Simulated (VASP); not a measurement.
**Zn4Te3O: single point with PBE**

Crystal: Zn4Te3O.

```
CELL_PARAMETERS angstrom
5.55164 0.00000 0.00000
0.00000 5.55164 0.00000
0.00000 0.00000 5.55164
ATOMIC_POSITIONS crystal
Zn 0.50000 0.00000 0.00000
Zn 0.00000 0.50000 0.00000
Zn 0.00000 0.00000 0.50000
Zn 0.50000 0.50000 0.50000
Te 0.00000 0.50000 0.50000
Te 0.50000 0.00000 0.50000
Te 0.50000 0.50000 0.00000
O 0.00000 0.00000 0.00000
```

The cell was generated, and may not be a known phase.

```yaml
Program: VASP 6.6.1
Task: single point
Functional: PBE
Potentials_or_basis: VASP PAW PBE potentials, release 64 (Zn, Te, O)
Cutoff: 600 eV
k_mesh: 2 × 2 × 2
Occupations: gaussian, width 0.15 eV
Spin: no spin polarisation
Dipole_correction: no
Further_INCAR_settings: ALGO = Normal; EDIFF = 1e-06; NBANDS = 46
```

The pressure is 0.6 GPa. The band gap on the k mesh is zero (bands 36 and 37 overlap by 0.46 eV).

Levels at points of the mesh, in eV from the Fermi level:
| k point | band 34 | band 35 | band 36 | band 37 | band 38 | band 39 |
| --- | --- | --- | --- | --- | --- | --- |
| (0.00, 0.00, 0.00) | -1.77 | -1.04 | -1.04 | -0.40 | -0.40 | -0.40 |
| (0.50, 0.00, 0.00) | -1.65 | -0.92 | -0.92 | 0.86 | 1.66 | 1.68 |
| (0.50, 0.50, 0.00) | -0.40 | -0.35 | -0.10 | 2.33 | 2.33 | 2.93 |
| (0.50, 0.50, 0.50) | 0.06 | 0.06 | 0.06 | 1.18 | 3.25 | 3.25 |

Run time: 72 s on 1 thread of Intel Xeon 8481C (shared host), peak memory 0.33 GiB.

Caveat: the k points lie up to 0.57 Å⁻¹ apart; semilocal functionals underestimate gaps, and a narrow one can read as zero; spin-orbit coupling is left out, which moves the levels of the heavy elements.
